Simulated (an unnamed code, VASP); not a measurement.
**Ge in VASP and in the unnamed code**

```
CELL_PARAMETERS angstrom
3.00317 0.00000 0.00000
-1.50158 2.60082 0.00000
0.00000 0.00000 4.86513
ATOMIC_POSITIONS crystal
Ge 0.33333 0.66667 0.25000
Ge 0.66667 0.33333 0.75000
```

Alike in both runs: task relaxation of cell and atoms; functional PBE; k mesh 16 × 16 × 9; occupations fermi-dirac, width 0.05 eV; no spin polarisation.

```csv
,VASP,unnamed code
version,VASP 6.6.1,unnamed code
potentials or method,"VASP PAW PBE potentials, release 64 (Ge_d)","PAW with the unnamed code's default frozen-core files, scalar-relativistic"
plane-wave cutoff (eV),600,420
valence electrons in the cell,28,28
```

VASP gave:

| Property | Result |
| --- | --- |
| relaxed volume (Å³/atom) | 19.29 |
| relaxed length of the cell vector where the two differ most in proportion (Å) | 3.003 |

Task: Which values does the unnamed code return?

Result: Relaxed volume (Å³/atom): 19.27; relaxed length of the cell vector where the two differ most in proportion (Å): 3.001.

Time and hardware:

- unnamed code: 17 s of wall time on 1 thread of an Arm Neoverse V2, started by `dft run input.yaml --threads 1 --pin off --max-ram 3072MiB --backend cpu --events-out ev --progress --plain --runs-dir out`.

Each time is that of a single run on a host shared with other jobs, which can slow it. The unnamed code's time covers its whole relaxation, of 5 steps. The unnamed code was a development build. These times show the scale of the cost.
